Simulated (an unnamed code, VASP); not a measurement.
# CsCl in VASP and in the unnamed code

The input INCAR:

```
ALGO = Normal ; EDIFF = 1E-6
ENCUT = 500 ; GGA = PE
GGA_COMPAT = F ; ISIF = 2
ISMEAR = -1 ; LASPH = T
LCHARG = F ; LREAL = F
LWAVE = F ; NBANDS = 15
NELM = 120 ; PREC = Accurate
SIGMA = 0.03
```

Contents of KPOINTS:

```
k-points
0
Gamma
  6 6 6
```

Contents of POSCAR:

```
CsCl
1.0
    4.0883513030      0.0000000000      0.0000000000
    0.0000000000      4.0883513030      0.0000000000
    0.0000000000      0.0000000000      4.0883513030
Cs Cl
1 1
Direct
    0.0000000000      0.0000000000      0.0000000000
    0.5000000000      0.5000000000      0.5000000000
```

Input for the unnamed code:

```yaml
crystal:
  lattice:
    - [4.088351303, 0.0, 0.0]
    - [0.0, 4.088351303, 0.0]
    - [0.0, 0.0, 4.088351303]
  atoms:
    - { symbol: Cs, position: [0.0, 0.0, 0.0] }
    - { symbol: Cl, position: [0.5, 0.5, 0.5] }
kpoints:
  mp_grid: { grid: [6, 6, 6] }
scf:
  occupations: { method: fermi_dirac, width: 0.03 }
hamiltonian:
  xc: pbe
  pseudopotentials: { kind: all_electron, lapw: { basis_error: 0.001 } }
output:
  forces: true
  stress: true
  eigenvalues: true
```

Change from the starting cell: volume scaled by 0.975.

Alike in both runs: task single point; functional PBE; k mesh 6 × 6 × 6; occupations fermi-dirac, width 0.03 eV; no spin polarisation.

```csv
,VASP,unnamed code
version,VASP 6.6.1,unnamed code
potentials or method,"VASP PAW PBE potentials, release 64 (Cs_sv, Cl), cutoff 500 eV","all-electron LAPW, scalar-relativistic"
```

The unnamed code gave:

- gap on the k mesh at the Fermi level (eV): 5.38
- pressure (GPa): 1.5

**Question.** Which values does VASP return?

**Answer.** gap on the k mesh at the Fermi level (eV): 5.37; pressure (GPa): 1.5.

The unnamed code ran all-electron here, and VASP with PAW potentials.

Spin-orbit coupling is off throughout.
